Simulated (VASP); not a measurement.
# SiO2 (CdI2 type) (P-3m1) in VASP: further runs

The runs below take SiO2 (CdI2 type) through single point, relaxation of cell and atoms, with PBE.

Program: VASP 6.6.1. These are calculated values, not measurements. Logs are shortened: lines on timing, memory, paths and dates and some standing lists are left out, and cuts for length are marked.

## 1. The cell of the first run

Symmetry: P-3m1, No. 164, trigonal system. The conventional cell has a = 2.698 Å, b = 2.698 Å, c = 5.531 Å, α = 90.00°, β = 90.00°, γ = 120.00°. Si (site symmetry -3m) has 6 O at 1.81 Å within 2.4 Å. O (site symmetry 3m) has 3 Si at 1.81 Å and 3 O at 2.40 Å within 2.5 Å.

## 2. Single point, PBE

Input file INCAR:

```
SYSTEM = SiO2
PREC = Accurate
ENCUT = 520
EDIFF = 1E-7
ISMEAR = -1
SIGMA = 0.03
LREAL = .FALSE.
LASPH = .TRUE.
NELM = 100
ALGO = Normal
ISIF = 2
LWAVE = .FALSE.
LCHARG = .FALSE.
GGA = PE
NBANDS = 15
```

Input file KPOINTS:

```
regular mesh
0
G
  16 16 9
  0 0 0
```

Input file POSCAR:

```
SiO2
1.0
    2.6984283285      0.0000000000      0.0000000000
   -1.3492141643      2.3369074828      0.0000000000
    0.0000000000      0.0000000000      5.5305704978
Si O
1 2
Direct
    0.0000000000      0.0000000000      0.0000000000
    0.3333333333      0.6666666667      0.1655642964
    0.6666666667      0.3333333333      0.8344357036
```

Potentials or basis: VASP PAW PBE potentials, release 64 (Si, O).

Started as:

```sh
$ cat potpaw_PBE.64/Si/POTCAR potpaw_PBE.64/O/POTCAR > POTCAR
$ mpirun -np 1 vasp_std > vasp.out
```

OUTCAR:

```text
SYSTEM = SiO2
   PREC = Accurate
   ENCUT = 520
   EDIFF = 1E-7
   ISMEAR = -1
   LREAL = .FALSE.
   LASPH = .TRUE.
   NELM = 100
   ISIF = 2
   GGA = PE

 ion  position               nearest neighbor table
   1  0.000  0.000  0.000-   2 1.81   3 1.81   3 1.81   2 1.81   3 1.81   2 1.81
   2  0.333  0.667  0.166-   1 1.81   1 1.81   1 1.81
   3  0.667  0.333  0.834-   1 1.81   1 1.81   1 1.81

  LATTYP: Found a hexagonal cell.
 ALAT       =     2.6984283285
 C/A-ratio  =     2.0495524893

  Lattice vectors:

 A1 = (   2.6984283285,   0.0000000000,   0.0000000000)
 A2 = (  -1.3492141643,   2.3369074828,   0.0000000000)
 A3 = (   0.0000000000,   0.0000000000,   5.5305704978)

Analysis of symmetry for initial positions (statically):
=====================================================================
 Subroutine PRICEL returns:
 Original cell was already a primitive cell.

 Routine SETGRP: Setting up the symmetry group for a
 hexagonal supercell.

 Subroutine GETGRP returns: Found 12 space group operations
 (whereof 12 operations were pure point group operations)
 out of a pool of 24 trial point group operations.

The static configuration has the point symmetry D_3d.

Analysis of symmetry for dynamics (positions and initial velocities):
=====================================================================
 Subroutine PRICEL returns:
 Original cell was already a primitive cell.

 Routine SETGRP: Setting up the symmetry group for a
 hexagonal supercell.

 Subroutine GETGRP returns: Found 12 space group operations
 (whereof 12 operations were pure point group operations)
 out of a pool of 24 trial point group operations.

The dynamic configuration has the point symmetry D_3d.

 Subroutine INISYM returns: Found 12 space group operations
 (whereof 12 operations are pure point group operations),
 and found     1 'primitive' translations

----------------------------------------------------------------------------------------

                                     Primitive cell

  volume of cell :      34.8757

  direct lattice vectors                    reciprocal lattice vectors
     2.698428328  0.000000000  0.000000000     0.370586089  0.213957978  0.000000000
    -1.349214164  2.336907483  0.000000000     0.000000000  0.427915956  0.000000000
     0.000000000  0.000000000  5.530570498     0.000000000  0.000000000  0.180813173

  length of vectors
     2.698428328  2.698428329  5.530570498     0.427915956  0.427915956  0.180813173

  position of ions in fractional coordinates (direct lattice)
     0.000000000  0.000000000  0.000000000
     0.333333333  0.666666667  0.165564296
     0.666666667  0.333333333  0.834435704

  ion indices of the primitive-cell ions
   primitive index   ion index
                 1           1
                 2           2
                 3           3

----------------------------------------------------------------------------------------

 KPOINTS: regular mesh

Automatic generation of k-mesh.
 Grid dimensions read from file:
 generate k-points for:   16   16    9

 Generating k-lattice:

  Cartesian coordinates                     Fractional coordinates (reciprocal lattice)
     0.023161631  0.013372374  0.000000000     0.062500000  0.000000000  0.000000000
     0.000000000  0.026744747  0.000000000     0.000000000  0.062500000  0.000000000
     0.000000000  0.000000000  0.020090353     0.000000000  0.000000000  0.111111111

  Length of vectors
     0.026744747  0.026744747  0.020090353

  Shift w.r.t. Gamma in fractional coordinates (k-lattice)
     0.000000000  0.000000000  0.000000000

 Subroutine IBZKPT returns following result:
 ===========================================

 Found    234 irreducible k-points:

 Following reciprocal coordinates:
            Coordinates               Weight
  0.000000  0.000000  0.000000      1.000000
  0.062500  0.000000  0.000000      6.000000
  0.125000  0.000000  0.000000      6.000000
  0.187500  0.000000  0.000000      6.000000
  0.250000  0.000000  0.000000      6.000000
  0.312500  0.000000  0.000000      6.000000
[... 16 lines left out ...]
  0.187500  0.187500  0.000000      6.000000
  0.250000  0.187500  0.000000     12.000000
 [... further k-points ...]
   k-points           NKPTS =    234   k-points in BZ     NKDIM =    234   number of bands    NBANDS=     15
   number of dos      NEDOS =    301   number of ions     NIONS =      3
   total plane-waves  NPLWV =  16800
   dimension x,y,z NGX =    20 NGY =   20 NGZ =   42
   dimension x,y,z NGXF=    40 NGYF=   40 NGZF=   84
   ions per type =               1   2
   NGX,Y,Z   is equivalent  to a cutoff of  12.32, 12.32, 12.62 a.u.
   NGXF,Y,Z  is equivalent  to a cutoff of  24.64, 24.64, 25.25 a.u.
 SYSTEM =  SiO2
   PREC   = accura    normal or accurate (medium, high low for compatibility)
   ISTART =      0    job   : 0-new  1-cont  2-samecut
   ICHARG =      2    charge: 1-file 2-atom 10-const
   ISPIN  =      1    spin polarized calculation?
   LNONCOLLINEAR =      F non collinear calculations
   LSORBIT =      F    spin-orbit coupling
   LASPH  =      T    aspherical Exc in radial PAW
   ENCUT  =  520.0 eV  38.22 Ry    6.18 a.u.   5.02  5.02 10.28*2*pi/ulx,y,z
   NELM   =    100;   NELMIN=  2; NELMDL= -5     # of ELM steps
   EDIFF  = 0.1E-06   stopping-criterion for ELM
   LREAL  =      F    real-space projection
   EDIFFG = 0.1E-05   stopping-criterion for IOM
   NSW    =      0    number of steps for IOM
   IBRION =     -1    ionic relax: 0-MD 1-quasi-New 2-CG
   NFREE  =      0    steps in history (QN), initial steepest desc. (CG)
   ISIF   =      2    stress and relaxation
   ISYM   =      2    0-nonsym 1-usesym 2-fastsym
   POTIM  = 0.5000    time-step for ionic-motion
   TEBEG  =    0.0;   TEEND  =   0.0 temperature during run
   PSTRESS=    0.0 pullay stress
   NELECT =      16.0000    total number of electrons
   NUPDOWN=      -1.0000    fix difference up-down
   EMIN   =  10.00;   EMAX   =-10.00  energy-range for DOS
   EFERMI =   0.00;   METHOD = LEGACY
   ISMEAR =    -1;   SIGMA  =   0.03  broadening in eV -4-tet -1-fermi 0-gaus
   EFERMI_NEDOS =   21; number of points for ismear=-14 and -15
   IALGO  =     38    algorithm
   IMIX   =      4    mixing-type and parameters
     AMIX     =   0.40;   BMIX     =  1.00
     AMIX_MAG =   1.60;   BMIX_MAG =  1.00
  volume/ion in A,a.u.               =      11.63        78.45
  Fermi-wavevector in a.u.,A,eV,Ry     =   1.262624  2.386013 21.690672  1.594219
  Thomas-Fermi vector in A             =   2.396023
   LORBIT       =      0    0 simple, 1 ext, 2 COOP (PROOUT), +10 PAW based schemes
   GGA     = PE    functional components
   LHFCALC =     F    Hartree Fock is set to
   AEXX    =    0.0000 exact exchange contribution
   IVDW    =     0    specifies the selected vdW correction
   LEPSILON=     F    determine dielectric tensor
   LRPA    =     F    only Hartree local field effects (RPA)
 non-spin polarized calculation
  energy-cutoff  :      520.00
  volume of cell :       34.88
 maximum number of plane-waves:       954
   NGX =  9   NGY =  9   NGZ = 21

 number of electron      15.9999995 magnetization

 Free energy of the ion-electron system (eV)
  ---------------------------------------------------
  ext. energy  EPLUGINS =         0.00000000
  ---------------------------------------------------
  free energy    TOTEN  =       -22.76686079 eV

  energy without entropy =      -22.76686079  energy(sigma->0) =      -22.76686079

 E-fermi :   2.2921     XC(G=0):  -9.3964

 val. band max:        1.6617513062   @ k =   0.1250   0.1250   0.0000
 cond. band min:       7.8888806231   @ k =   0.0000   0.0000   0.0000
 fundamental gap:      6.2271293169
 Fermi energy:         2.2920940590

 k-point     1 :       0.0000    0.0000    0.0000
  band No.  band energies     occupation
      1     -19.4558      2.00000
      2     -15.6950      2.00000
      3      -3.0041      2.00000
      4      -0.3876      2.00000
      5      -0.3876      2.00000
      6       0.6752      2.00000
      7       0.6752      2.00000
      8       1.1831      2.00000
      9       7.8889      0.00000
     10      10.0337      0.00000
     11      12.5653      0.00000
     12      14.9619      0.00000
     13      14.9619      0.00000
     14      18.3743      0.00000
     15      18.3743      0.00000

 k-point     2 :       0.0625    0.0000    0.0000
  band No.  band energies     occupation
      1     -19.3880      2.00000
      2     -15.6680      2.00000
      3      -2.9720      2.00000
      4      -0.7958      2.00000
      5      -0.4936      2.00000
      6       0.4487      2.00000
      7       0.6895      2.00000
      8       1.3307      2.00000
      9       8.1500      0.00000
     10      10.2537      0.00000
     11      12.5356      0.00000
     12      14.9170      0.00000
     13      15.0934      0.00000
     14      17.8293      0.00000
     15      18.5283      0.00000

 k-point     3 :       0.1250    0.0000    0.0000
  band No.  band energies     occupation
      1     -19.1875      2.00000
      2     -15.5930      2.00000
      3      -2.9024      2.00000
      4      -1.6934      2.00000
      5      -0.7577      2.00000
      6      -0.1163      2.00000
      7       0.6968      2.00000
      8       1.5377      2.00000
      9       8.7994      0.00000
     10      10.8115      0.00000
     11      12.4317      0.00000
     12      14.9021      0.00000
     13      15.4590      0.00000
     14      16.8707      0.00000
     15      18.9825      0.00000
[... 343 lines left out ...]
 k-point    23 :       0.1875    0.1875    0.0000
  band No.  band energies     occupation
      1     -17.8109      2.00000
      2     -15.3012      2.00000
      3      -4.4152      2.00000
      4      -4.0925      2.00000
      5      -2.3383      2.00000
      6      -0.4508      2.00000
      7      -0.2686      2.00000
      8       1.5931      2.00000
      9      11.1723      0.00000
     10      12.4550      0.00000
     11      13.3611      0.00000
     12      15.1848      0.00000
     13      15.3586      0.00000
     14      16.9867      0.00000
     15      18.0087      0.00000

 k-point    24 :       0.2500    0.1875    0.0000
  band No.  band energies     occupation
      1     -17.3155      2.00000
      2     -15.3161      2.00000
      3      -5.1868      2.00000
      4      -4.3072      2.00000
      5      -2.6443      2.00000
      6      -0.8936      2.00000
      7      -0.0495      2.00000
      8       1.4860      2.00000
      9      11.3196      0.00000
     10      13.0200      0.00000
     11      14.0644      0.00000
     12      15.2194      0.00000
     13      15.4851      0.00000
     14      17.0084      0.00000
     15      17.8604      0.00000

 [... further k-points ...]
[... 5 lines left out ...]
  --------------------------------------------------------------------------------------
  -------------------------------------------------------------------------------------
  Total        0.1432876      0.1432876     -0.0205296     -0.0000000      0.0000000      0.0000000
  in kB        6.5825889      6.5825889     -0.9431232     -0.0000000      0.0000000      0.0000000
  external PRESSURE =       4.0740182 kB  Pullay stress =       0.0000000 kB

 VOLUME and BASIS-vectors are now :
 -----------------------------------------------------------------------------
  energy-cutoff  :      520.00
  volume of cell :       34.88
      direct lattice vectors                 reciprocal lattice vectors
     2.698428328  0.000000000  0.000000000     0.370586089  0.213957978  0.000000000
    -1.349214164  2.336907483  0.000000000     0.000000000  0.427915956  0.000000000
     0.000000000  0.000000000  5.530570498     0.000000000  0.000000000  0.180813173

 POSITION                                       TOTAL-FORCE (eV/Angst)
 -----------------------------------------------------------------------------------
      0.00000      0.00000      0.00000        -0.000000      0.000000      0.000000
     -0.00000      1.55794      0.91567        -0.000000      0.000000      0.014522
      1.34921      0.77897      4.61491         0.000000      0.000000     -0.014522
 -----------------------------------------------------------------------------------
    total drift:                                0.000000     -0.000000      0.000000

  FREE ENERGIE OF THE ION-ELECTRON SYSTEM (eV)
  ---------------------------------------------------
  free  energy   TOTEN  =       -22.7668607931 eV

  energy  without entropy=      -22.7668607930  energy(sigma->0) =      -22.76686079
```

Wall time 42 s (1 thread of Intel Xeon 6975P-C (Granite Rapids), shared host); peak memory 0.21 GiB.

Results:

| Quantity | Value |
| --- | --- |
| Free energy | -22.7669 eV |
| Pressure | 0.4 GPa |
| Largest force | 0.015 eV/Å |
| Band gap on the k mesh | 6.23 eV (least direct gap 6.71 eV) |

Forces on the atoms (eV/Å):
```
Si   0.000  0.000  0.000
O    0.000  0.000  0.015
O    0.000  0.000 -0.015
```

A k mesh can miss the band edges.

## 3. Relaxation of cell and atoms, PBE

This run uses another cell than the first one, of 11.12 Å³/atom.

Input file INCAR:

```
SYSTEM = SiO2
PREC     = Accurate       ! precision mode
ENCUT    = 600            ! plane-wave cutoff, eV
EDIFF    = 1E-7           ! SCF threshold, eV
ISMEAR   = -1             ! smearing method
SIGMA    = 0.03           ! smearing width, eV
LREAL    = .False.        ! projectors in reciprocal space
LASPH    = .True.         ! aspherical terms in the spheres
NELM     = 60             ! most SCF steps
ALGO     = Normal         ! electronic algorithm
ISIF     = 3              ! what is computed and relaxed
LWAVE    = .False.        ! write WAVECAR
LCHARG   = .False.        ! write CHGCAR
GGA      = PE             ! functional
IBRION   = 2              ! ionic algorithm
NSW      = 100            ! ionic steps
EDIFFG   = -0.005         ! ionic threshold
```

Input file KPOINTS:

```
Automatic mesh
0
Gamma
  16 16 9
  0 0 0
```

Input file POSCAR:

```
SiO2
1.0
    2.8878374627      0.0000000000      0.0000000000
   -1.4439187314      2.5009406047      0.0000000000
    0.0000000000      0.0000000000      4.6205399404
Si O
1 2
Direct
    0.0000000000      0.0000000000      0.0000000000
    0.3333333333      0.6666666667      0.2500000000
    0.6666666667      0.3333333333      0.7500000000
```

Potentials or basis: VASP PAW PBE potentials, release 64 (Si, O).

Started as:

```sh
$ cat potpaw_PBE.64/Si/POTCAR potpaw_PBE.64/O/POTCAR > POTCAR
$ mpirun -np 1 vasp_std > vasp.out
```

It took 12 min on 1 thread of Intel Xeon 6975P-C (Granite Rapids), shared host; peak memory 0.27 GiB.

The run converged. Its results:

| Quantity | Value |
| --- | --- |
| Free energy | -22.7739 eV |
| Relaxed volume | 10.85 Å³/atom |
| Relaxed cell | a = 2.701 Å, b = 2.701 Å, c = 5.155 Å, α = 90.00°, β = 90.00°, γ = 120.00° |
| Space group after relaxing (to 0.1 Å) | P-3m1 (No. 164) |
| Energy gained by relaxing | 672.8 meV/atom |
| Ionic steps | 38 |
| Pressure after relaxing | 0.0 GPa |
| Band gap on the k mesh | 6.13 eV (least direct gap 6.54 eV) |

The path:
```csv
step,energy change (eV),largest force (eV/Å),pressure (GPa),volume (Å³)
1,0.0000,4.9124,-38.82,33.37
2,-0.2366,6.6231,98.92,21.95
3,-1.8515,1.1537,-0.55,26.45
4,-1.8615,0.8175,3.29,26.15
5,-1.8621,0.6649,5.04,26.01
6,-1.9110,0.1446,2.87,26.82
7,-1.9211,0.2172,1.60,27.42
8,-1.9583,0.0783,-1.27,28.24
9,-1.9790,0.4752,-4.39,29.34
10,-2.0004,0.1262,1.30,29.32
11,-2.0006,0.0848,1.97,29.31
12,-2.0046,0.0374,1.79,29.62
13,-2.0121,0.1173,1.49,30.54
14,-2.0084,0.4870,1.57,32.40
15,-2.0126,0.3197,1.64,31.43
16,-2.0157,0.1764,0.31,31.84
17,-2.0166,0.0019,-1.24,32.36
18,-2.0167,0.0408,-0.89,32.24
19,-2.0176,0.0141,-0.57,32.24
20,-2.0181,0.0280,-0.06,32.23
21,-2.0181,0.0262,-0.08,32.23
22,-2.0181,0.0088,0.06,32.22
23,-2.0181,0.0051,0.09,32.22
24,-2.0182,0.0035,0.07,32.23
25,-2.0182,0.0019,0.01,32.26
26,-2.0182,0.0004,0.00,32.27
27,-2.0182,0.0043,-0.04,32.29
28,-2.0182,0.0137,-0.10,32.33
29,-2.0182,0.0320,-0.24,32.42
30,-2.0182,0.0318,-0.23,32.43
31,-2.0182,0.0308,-0.22,32.44
32,-2.0182,0.0293,-0.19,32.45
33,-2.0183,0.0261,-0.14,32.49
34,-2.0183,0.0197,-0.04,32.55
35,-2.0183,0.0169,0.00,32.58
36,-2.0183,0.0176,-0.02,32.57
37,-2.0183,0.0125,0.00,32.57
38,-2.0183,0.0011,0.04,32.56
```

Final structure:
```
Si O
1.0
     2.70073    0.00000    0.00000
    -1.35037    2.33890    0.00000
     0.00000    0.00000    5.15506
Si O
1 2
Direct
  0.00000 0.00000 0.00000
  0.33333 0.66667 0.17748
  0.66667 0.33333 0.82252
```

Levels at points of the mesh, in eV from the valence-band top:
| k point | band 4 | band 5 | band 6 | band 7 | band 8 | band 9 | band 10 | band 11 | band 12 |
| --- | --- | --- | --- | --- | --- | --- | --- | --- | --- |
| (0.00, 0.00, 0.00) | -2.13 | -2.13 | -1.07 | -1.07 | -0.42 | 6.13 | 8.28 | 11.77 | 13.20 |
| (0.50, 0.00, 0.00) | -6.20 | -3.90 | -1.88 | -1.46 | -0.97 | 7.81 | 10.27 | 12.45 | 14.45 |
